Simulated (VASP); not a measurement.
Set up this calculation in VASP 6.6.1, as the native input.

```yaml
Task: single point
Functional: PBEsol
Potentials_or_basis: VASP PAW PBE potentials, release 64 (Sn_d, O)
Cutoff: 520 eV
k_mesh: 5 × 5 × 4
Occupations: fermi-dirac, width 0.05 eV
Spin: no spin polarisation
Dipole_correction: no
Further_INCAR_settings: ALGO = Normal; EDIFF = 1e-06; NBANDS = 35
```

The structure of SnO2 lies in POSCAR:

```
SnO2
1.0
    4.5914140000      0.0000000000      0.0000000000
    0.0000000000      4.5914140000      0.0000000000
    0.0000000000      0.0000000000      3.3109223593
Sn O
2 4
Direct
    0.0000000000      0.0000000000      0.0000000000
    0.5000000000      0.5000000000      0.5000000000
    0.3075530000      0.3075530000      0.0000000000
    0.6924470000      0.6924470000      0.0000000000
    0.1924470000      0.8075530000      0.5000000000
    0.8075530000      0.1924470000      0.5000000000
```

One way to write it, as run:

INCAR

```
SYSTEM = SnO2
PREC = Accurate ; ENCUT = 520
EDIFF = 1E-6 ; ISMEAR = -1
SIGMA = 0.05 ; LREAL = .FALSE.
LASPH = .TRUE. ; NELM = 120
ALGO = Normal ; ISIF = 2
LWAVE = .FALSE. ; LCHARG = .TRUE.
GGA = PS ; LELF = .TRUE.
LVHAR = .TRUE. ; NBANDS = 35
GGA_COMPAT = .FALSE.
```

KPOINTS

```
Automatic mesh
0
G
  5 5 4
  0 0 0
```

Potentials or basis: VASP PAW PBE potentials, release 64 (Sn_d, O).

The run is started by

```console
$ cat potpaw_PBE.64/Sn_d/POTCAR potpaw_PBE.64/O/POTCAR > POTCAR
$ mpirun -np 1 vasp_std > vasp.out
```

It gave:

* Pressure: 8.7 GPa
* Band gap on the k mesh: 1.27 eV

Caveat: the k points lie up to 0.47 Å⁻¹ apart; the PAW data sets were made with another functional, which shifts forces and pressure a little; spin-orbit coupling is left out, which moves the levels of the heavy elements.

Run time: 55 s on 1 thread of Intel Xeon 8481C, with other jobs on the host, peak memory 0.19 GiB.
